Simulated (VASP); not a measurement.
# Tl (C2/m) in VASP: single point with PBEsol

Aim: the single point of Tl with PBEsol.

All numbers are computed with VASP 6.6.1; they aren't measurements. Logs are shortened: lines on timing, memory, paths and dates and some standing lists are left out, and cuts for length are marked.

## Step 1: The cell of the first run

The typed cell holds 1 atom: a = 4.511 Å, b = 4.511 Å, c = 4.509 Å, α = 90.07°, β = 90.07°, γ = 89.96°.

This isn't the form of Tl at room conditions, which is hcp.

## Step 2: Single point, PBEsol

INCAR reads:

```
  ALGO = Normal
  EDIFF = 1E-6
  ENCUT = 500
  GGA = PS
  GGA_COMPAT = False
  ISIF = 2
  ISMEAR = 1
  LASPH = True
  LCHARG = False
  LREAL = False
  LWAVE = False
  NBANDS = 12
  NELM = 120
  PREC = Accurate
  SIGMA = 0.15
```

KPOINTS reads:

```
k-points
0
Gamma
  4 4 4
```

POSCAR reads:

```
Tl
1.0
    3.1906970000     -3.1886290000      0.0000000000
    3.1906970000      3.1886290000      0.0000000000
   -0.0081170000      0.0000000000      4.5086170000
Tl
1
Direct
    0.0082270000      0.0082270000      0.9938600000
```

Potentials or basis: VASP PAW PBE potentials, release 64 (Tl_d).

Run with:

```console
$ cat potpaw_PBE.64/Tl_d/POTCAR > POTCAR
$ mpirun -np 1 vasp_std > vasp.out
```

OUTCAR:

```text
EDIFF = 1E-6
   ENCUT = 500
   GGA = PS
   ISIF = 2
   ISMEAR = 1
   LASPH = True
   LREAL = False
   NELM = 120
   PREC = Accurate

 ion  position               nearest neighbor table
   1  0.008  0.008  0.994-

  LATTYP: Found a base centered monoclinic cell.
 ALAT       =     6.3813940000
 B/A-ratio  =     0.9993518658
 C/A-ratio  =     0.7065265531
 COS(beta)  =    -0.0018003274

  Lattice vectors:

 A1 = (   3.1906970000,  -3.1886290000,   0.0000000000)
 A2 = (   3.1906970000,   3.1886290000,   0.0000000000)
 A3 = (  -0.0081170000,   0.0000000000,   4.5086170000)

Analysis of symmetry for initial positions (statically):
=====================================================================
 Subroutine PRICEL returns:
 Original cell was already a primitive cell.

 Routine SETGRP: Setting up the symmetry group for a
 base centered monoclinic supercell.

 Subroutine GETGRP returns: Found  4 space group operations
 (whereof  2 operations were pure point group operations)
 out of a pool of  4 trial point group operations.

The static configuration has the point symmetry C_1h.
 The point group associated with its full space group is C_2h.

Analysis of symmetry for dynamics (positions and initial velocities):
=====================================================================
 Subroutine PRICEL returns:
 Original cell was already a primitive cell.

 Routine SETGRP: Setting up the symmetry group for a
 base centered monoclinic supercell.

 Subroutine GETGRP returns: Found  4 space group operations
 (whereof  2 operations were pure point group operations)
 out of a pool of  4 trial point group operations.

The dynamic configuration has the point symmetry C_1h.
 The point group associated with its full space group is C_2h.

 Subroutine INISYM returns: Found  4 space group operations
 (whereof  2 operations are pure point group operations),
 and found     1 'primitive' translations

----------------------------------------------------------------------------------------

                                     Primitive cell

  volume of cell :      91.7409

  direct lattice vectors                    reciprocal lattice vectors
     3.190697000 -3.188629000  0.000000000     0.156705572 -0.156807205  0.000282122
     3.190697000  3.188629000  0.000000000     0.156705572  0.156807205  0.000282122
    -0.008117000  0.000000000  4.508617000     0.000000000  0.000000000  0.221797505

  length of vectors
     4.510864911  4.510864911  4.508624307     0.221687202  0.221687202  0.221797505

  position of ions in fractional coordinates (direct lattice)
     0.008227000  0.008227000  0.993860000

  ion indices of the primitive-cell ions
   primitive index   ion index
                 1           1

----------------------------------------------------------------------------------------

 KPOINTS: k-points

Automatic generation of k-mesh.
 Grid dimensions read from file:
 generate k-points for:    4    4    4

 Generating k-lattice:

  Cartesian coordinates                     Fractional coordinates (reciprocal lattice)
     0.039176393 -0.039201801  0.000070530     0.250000000  0.000000000  0.000000000
     0.039176393  0.039201801  0.000070530     0.000000000  0.250000000  0.000000000
     0.000000000  0.000000000  0.055449376     0.000000000  0.000000000  0.250000000

  Length of vectors
     0.055421800  0.055421800  0.055449376

  Shift w.r.t. Gamma in fractional coordinates (k-lattice)
     0.000000000  0.000000000  0.000000000

 Subroutine IBZKPT returns following result:
 ===========================================

 Found     24 irreducible k-points:

 Following reciprocal coordinates:
            Coordinates               Weight
  0.000000  0.000000  0.000000      1.000000
  0.250000 -0.000000 -0.000000      4.000000
  0.500000 -0.000000 -0.000000      2.000000
  0.250000  0.250000 -0.000000      2.000000
  0.500000  0.250000 -0.000000      4.000000
 -0.250000  0.250000  0.000000      2.000000
[... 16 lines left out ...]
 -0.250000  0.250000  0.500000      2.000000
  0.500000  0.500000  0.500000      1.000000
   k-points           NKPTS =     24   k-points in BZ     NKDIM =     24   number of bands    NBANDS=     12
   number of dos      NEDOS =    301   number of ions     NIONS =      1
   total plane-waves  NPLWV =  46656
   dimension x,y,z NGX =    36 NGY =   36 NGZ =   36
   dimension x,y,z NGXF=    72 NGYF=   72 NGZF=   72
   ions per type =               1
   NGX,Y,Z   is equivalent  to a cutoff of  13.27, 13.27, 13.27 a.u.
   NGXF,Y,Z  is equivalent  to a cutoff of  26.54, 26.54, 26.55 a.u.
 SYSTEM =  unknown system
   PREC   = accura    normal or accurate (medium, high low for compatibility)
   ISTART =      0    job   : 0-new  1-cont  2-samecut
   ICHARG =      2    charge: 1-file 2-atom 10-const
   ISPIN  =      1    spin polarized calculation?
   LNONCOLLINEAR =      F non collinear calculations
   LSORBIT =      F    spin-orbit coupling
   LASPH  =      T    aspherical Exc in radial PAW
   ENCUT  =  500.0 eV  36.75 Ry    6.06 a.u.   8.22  8.22  8.22*2*pi/ulx,y,z
   NELM   =    120;   NELMIN=  2; NELMDL= -5     # of ELM steps
   EDIFF  = 0.1E-05   stopping-criterion for ELM
   LREAL  =      F    real-space projection
   EDIFFG = 0.1E-04   stopping-criterion for IOM
   NSW    =      0    number of steps for IOM
   IBRION =     -1    ionic relax: 0-MD 1-quasi-New 2-CG
   NFREE  =      0    steps in history (QN), initial steepest desc. (CG)
   ISIF   =      2    stress and relaxation
   ISYM   =      2    0-nonsym 1-usesym 2-fastsym
   POTIM  = 0.5000    time-step for ionic-motion
   TEBEG  =    0.0;   TEEND  =   0.0 temperature during run
   PSTRESS=    0.0 pullay stress
   NELECT =      13.0000    total number of electrons
   NUPDOWN=      -1.0000    fix difference up-down
   EMIN   =  10.00;   EMAX   =-10.00  energy-range for DOS
   EFERMI =   0.00;   METHOD = LEGACY
   ISMEAR =     1;   SIGMA  =   0.15  broadening in eV -4-tet -1-fermi 0-gaus
   EFERMI_NEDOS =   21; number of points for ismear=-14 and -15
   IALGO  =     38    algorithm
   IMIX   =      4    mixing-type and parameters
     AMIX     =   0.40;   BMIX     =  1.00
     AMIX_MAG =   1.60;   BMIX_MAG =  1.00
  volume/ion in A,a.u.               =      91.74       619.10
  Fermi-wavevector in a.u.,A,eV,Ry     =   0.853496  1.612874  9.911245  0.728456
  Thomas-Fermi vector in A             =   1.969948
   LORBIT       =      0    0 simple, 1 ext, 2 COOP (PROOUT), +10 PAW based schemes
   GGA     = PS    functional components
   LHFCALC =     F    Hartree Fock is set to
   AEXX    =    0.0000 exact exchange contribution
   IVDW    =     0    specifies the selected vdW correction
   LEPSILON=     F    determine dielectric tensor
   LRPA    =     F    only Hartree local field effects (RPA)
 non-spin polarized calculation
 Methfessel and Paxton  Order N= 1 SIGMA  =   0.15
  energy-cutoff  :      500.00
  volume of cell :       91.74
 maximum number of plane-waves:      2360
 NGX is ok and might be reduce to    36
   NGX = 17   NGY = 17   NGZ = 17

 number of electron      12.9999995 magnetization

 Free energy of the ion-electron system (eV)
  ---------------------------------------------------
  ext. energy  EPLUGINS =         0.00000000
  ---------------------------------------------------
  free energy    TOTEN  =        -1.33744704 eV

  energy without entropy =       -1.34174228  energy(sigma->0) =       -1.33887879

 E-fermi :   0.0281     XC(G=0):  -5.6718

 val. band max:       -0.0326897496   @ k =   0.5000  -0.0000   0.5000
 cond. band min:       0.2696517129   @ k =   0.5000   0.2500   0.5000
 fundamental gap:      0.3023414624
 Fermi energy:         0.0281462209

 k-point     1 :       0.0000    0.0000    0.0000
  band No.  band energies     occupation
      1     -12.1936      2.00000
      2     -12.1935      2.00000
      3     -12.1438      2.00000
      4     -12.1435      2.00000
      5     -12.1434      2.00000
      6      -6.8707      2.00000
      7       2.5328     -0.00000
      8       2.5335     -0.00000
      9       2.5396     -0.00000
     10       3.1249      0.00000
     11       5.8621      0.00000
     12       5.8660      0.00000

 k-point     2 :       0.2500   -0.0000   -0.0000
  band No.  band energies     occupation
      1     -12.1927      2.00000
      2     -12.1715      2.00000
      3     -12.1500      2.00000
      4     -12.1497      2.00000
      5     -12.1430      2.00000
      6      -6.6639      2.00000
      7       0.3058     -0.02510
      8       2.7976     -0.00000
      9       2.8036     -0.00000
     10       4.2862      0.00000
     11       6.2600      0.00000
     12       7.7709      0.00000

 k-point     3 :       0.5000   -0.0000   -0.0000
  band No.  band energies     occupation
      1     -12.1918      2.00000
      2     -12.1563      2.00000
      3     -12.1560      2.00000
      4     -12.1495      2.00000
      5     -12.1425      2.00000
      6      -6.4155      2.00000
      7      -0.8577      2.00000
      8       3.1190      0.00000
      9       3.1249      0.00000
     10       5.1812      0.00000
     11       6.5079      0.00000
     12       7.1257      0.00000

 k-point     4 :       0.2500    0.2500   -0.0000
  band No.  band energies     occupation
      1     -12.1815      2.00000
      2     -12.1594      2.00000
      3     -12.1569      2.00000
      4     -12.1492      2.00000
      5     -12.1492      2.00000
      6      -6.4636      2.00000
      7       0.4470     -0.00057
      8       0.8862     -0.00000
      9       3.0591      0.00000
     10       5.3031      0.00000
     11       5.9860      0.00000
     12       8.6125      0.00000

 k-point     5 :       0.5000    0.2500   -0.0000
  band No.  band energies     occupation
      1     -12.1780      2.00000
      2     -12.1639      2.00000
      3     -12.1554      2.00000
      4     -12.1486      2.00000
      5     -12.1397      2.00000
      6      -6.2246      2.00000
      7      -0.5168      2.00000
      8       1.1220     -0.00000
      9       3.3664      0.00000
     10       4.5176      0.00000
     11       6.3713      0.00000
     12       7.7404      0.00000
[... 228 lines left out ...]
      1     -12.1632      2.00000
      2     -12.1629      2.00000
      3     -12.1580      2.00000
      4     -12.1556      2.00000
      5     -12.1356      2.00000
      6      -6.0376      2.00000
      7      -0.1863      2.06125
      8       1.2811     -0.00000
      9       1.5904     -0.00000
     10       4.5928      0.00000
     11       5.4791      0.00000
     12       7.0193      0.00000

 k-point    22 :       0.5000    0.2500    0.5000
  band No.  band energies     occupation
      1     -12.1706      2.00000
      2     -12.1625      2.00000
      3     -12.1622      2.00000
      4     -12.1466      2.00000
      5     -12.1234      2.00000
      6      -5.8190      2.00000
      7       0.2697     -0.04520
      8       0.2758     -0.04143
      9       1.8203     -0.00000
     10       3.6194      0.00000
     11       5.8967      0.00000
     12       5.9051      0.00000

 k-point    23 :      -0.2500    0.2500    0.5000
  band No.  band energies     occupation
      1     -12.1633      2.00000
      2     -12.1628      2.00000
      3     -12.1580      2.00000
      4     -12.1556      2.00000
      5     -12.1356      2.00000
      6      -6.0374      2.00000
      7      -0.1858      2.06154
      8       1.2798     -0.00000
      9       1.5889     -0.00000
     10       4.5906      0.00000
     11       5.4759      0.00000
     12       7.0261      0.00000

 k-point    24 :       0.5000    0.5000    0.5000
  band No.  band energies     occupation
      1     -12.1699      2.00000
      2     -12.1698      2.00000
      3     -12.1696      2.00000
      4     -12.1232      2.00000
      5     -12.1229      2.00000
      6      -5.6102      2.00000
      7       0.6736     -0.00000
      8       0.6808     -0.00000
      9       0.6812     -0.00000
     10       4.6139      0.00000
     11       4.6227      0.00000
     12       4.6265      0.00000

------------------------ aborting loop because EDIFF is reached ----------------------------------------

  FORCE on cell =-STRESS in cart. coord.  units (eV):
  Direction    XX          YY          ZZ          XY          YZ          ZX
  --------------------------------------------------------------------------------------
  -------------------------------------------------------------------------------------
  Total       -1.3259915     -1.3258179     -1.3290481      0.0000000      0.0000000      0.0004426
  in kB      -23.1573271    -23.1542944    -23.2107073      0.0000000      0.0000000      0.0077288
  external PRESSURE =     -23.1741096 kB  Pullay stress =       0.0000000 kB

 VOLUME and BASIS-vectors are now :
 -----------------------------------------------------------------------------
  energy-cutoff  :      500.00
  volume of cell :       91.74
      direct lattice vectors                 reciprocal lattice vectors
     3.190697000 -3.188629000  0.000000000     0.156705572 -0.156807205  0.000282122
     3.190697000  3.188629000  0.000000000     0.156705572  0.156807205  0.000282122
    -0.008117000  0.000000000  4.508617000     0.000000000  0.000000000  0.221797505

 POSITION                                       TOTAL-FORCE (eV/Angst)
 -----------------------------------------------------------------------------------
      0.04443      0.00000      4.48093         0.000000      0.000000      0.000000
 -----------------------------------------------------------------------------------
    total drift:                                0.000018      0.000000      0.000008

  FREE ENERGIE OF THE ION-ELECTRON SYSTEM (eV)
  ---------------------------------------------------
  free  energy   TOTEN  =        -1.3374470389 eV

  energy  without entropy=       -1.3417422814  energy(sigma->0) =       -1.33887879
```

It took 19 s on 1 thread of AMD EPYC 7R43 (Zen 3), shared host; peak memory 0.17 GiB.

Results:

| Item | Value |
| --- | --- |
| Free energy | -1.3374 eV |
| Pressure | -2.3 GPa |
| Band gap on the k mesh | zero (an odd number of electrons rules out a gap without spin polarisation) |

Levels at points of the mesh, in eV from the Fermi level:
| k point | band 3 | band 4 | band 5 | band 6 | band 7 | band 8 | band 9 | band 10 |
| --- | --- | --- | --- | --- | --- | --- | --- | --- |
| (0.00, 0.00, 0.00) | -12.17 | -12.17 | -12.17 | -6.90 | 2.50 | 2.51 | 2.51 | 3.10 |
| (0.50, 0.00, 0.00) | -12.18 | -12.18 | -12.17 | -6.44 | -0.89 | 3.09 | 3.10 | 5.15 |
| (0.50, 0.50, 0.00) | -12.18 | -12.18 | -12.15 | -6.03 | -0.07 | -0.06 | 3.16 | 3.62 |
| (0.00, 0.00, 0.50) | -12.18 | -12.18 | -12.17 | -6.44 | -0.89 | 3.09 | 3.09 | 5.15 |
| (0.50, 0.00, 0.50) | -12.18 | -12.18 | -12.15 | -6.03 | -0.07 | -0.06 | 3.16 | 3.62 |
| (0.50, 0.50, 0.50) | -12.20 | -12.15 | -12.15 | -5.64 | 0.65 | 0.65 | 0.65 | 4.59 |

Caveat: the PAW data sets were made with another functional, which shifts forces and pressure a little; spin-orbit coupling is left out, which moves the levels of the heavy elements.
